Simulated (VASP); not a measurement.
Crystal: Ca.

```
CELL_PARAMETERS angstrom
0.00000 2.79420 2.79420
2.79420 0.00000 2.79420
2.79420 2.79420 0.00000
ATOMIC_POSITIONS crystal
Ca 0.00000 0.00000 0.00000
```

| Item | Value |
| --- | --- |
| Program | VASP 6.6.1 |
| Task | relaxation of volume and atoms at fixed shape |
| Functional | LDA |
| Potentials or basis | VASP PAW LDA potentials, release 64 (Ca_sv) |
| Cutoff | 500 eV |
| k mesh | 6 × 6 × 6 |
| Occupations | gaussian, width 0.02 eV |
| Spin | no spin polarisation |

At the start: pressure -2.3 GPa; volume 43.63 Å³/atom.

How do energy, volume and symmetry change on relaxing?

Over 4 steps the energy falls by 46.9 meV/atom and the volume is 37.85 Å³/atom (-13.3 %); space group Fm-3m (No. 225, to 0.1 Å) before and after.

Step by step:
```tsv
step	energy change (eV)	largest force (eV/Å)	pressure (GPa)	volume (Å³)
1	0.0000	0.0000	-2.33	43.63
2	-0.0411	0.0000	-0.95	39.75
3	-0.0469	0.0000	-0.10	38.03
4	-0.0469	0.0000	0.00	37.85
```

Final structure:
```cif
data_structure
_symmetry_space_group_name_H-M 'P 1'
_symmetry_Int_Tables_number 1
_cell_length_a 3.7686
_cell_length_b 3.7686
_cell_length_c 3.7686
_cell_angle_alpha 60.000
_cell_angle_beta 60.000
_cell_angle_gamma 60.000
_cell_volume 37.85
loop_
_atom_site_label
_atom_site_type_symbol
_atom_site_fract_x
_atom_site_fract_y
_atom_site_fract_z
_atom_site_occupancy
Ca1 Ca 0.00000 0.00000 0.00000 1
```

The LDA cell relaxation behind this took 19 s of wall time on one MPI rank of Intel Xeon 8481C. The command was `mpirun -np 1 vasp_std > vasp.out`. The host was shared with other jobs, which can slow a run.
